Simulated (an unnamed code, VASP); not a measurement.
## La: VASP beside the unnamed code

```xyz
4
Lattice="3.7872 0.0000 0.0000 -1.8936 3.2798 0.0000 0.0000 0.0000 12.0621" Properties=species:S:1:pos:R:3 pbc="T T T"
La    3.7872    0.0000    0.0000
La    3.7872    0.0000    6.0310
La    0.0000    2.1865    9.0466
La    1.8936    1.0933    3.0155
```

Alike in both runs: task single point; functional r2SCAN; k mesh 10 × 10 × 3; occupations gaussian, width 0.03 eV; no spin polarisation.

|  | VASP | unnamed code |
| --- | --- | --- |
| version | VASP 6.6.1 | unnamed code |
| potentials or method | VASP PAW PBE potentials, release 64 (La) | plane waves (500 eV) with PAW, scalar-relativistic |
| plane-wave cutoff (eV) | 520 | 500 |
| valence electrons in the cell | 44 | 44 |

VASP gave:

* pressure (GPa): 0.1
* traceless stress, the component that is largest in VASP (GPa): -0.15

Problem. Estimate the unnamed code's values.

Solution. Pressure (GPa): 0.0; traceless stress, the component that is largest in VASP (GPa): -0.16.

VASP's potentials were made for PBE, not for r2SCAN. The functional is the same, so the differences come from potentials, cutoffs and numerics.

Spin-orbit coupling is off throughout.

How long it took:

|  | VASP | unnamed code |
| --- | --- | --- |
| wall time | not given | 8.1 s |
| run on | 1 core | 2 threads |
| processor | Intel Xeon Platinum 8259CL (Skylake/Cascade Lake) | Intel Xeon Platinum 8488C (Sapphire Rapids) |
| launch command | `mpirun -np 1 vasp_std > vasp.out` | `dft run input.yaml --threads 2 --pin off --max-ram 5120MiB --backend cpu --events-out ev --progress --plain --runs-dir out` |

Each time is that of a single run on a host shared with other jobs, which can slow it. A time includes anything else that the run computed. The unnamed code was a development build.
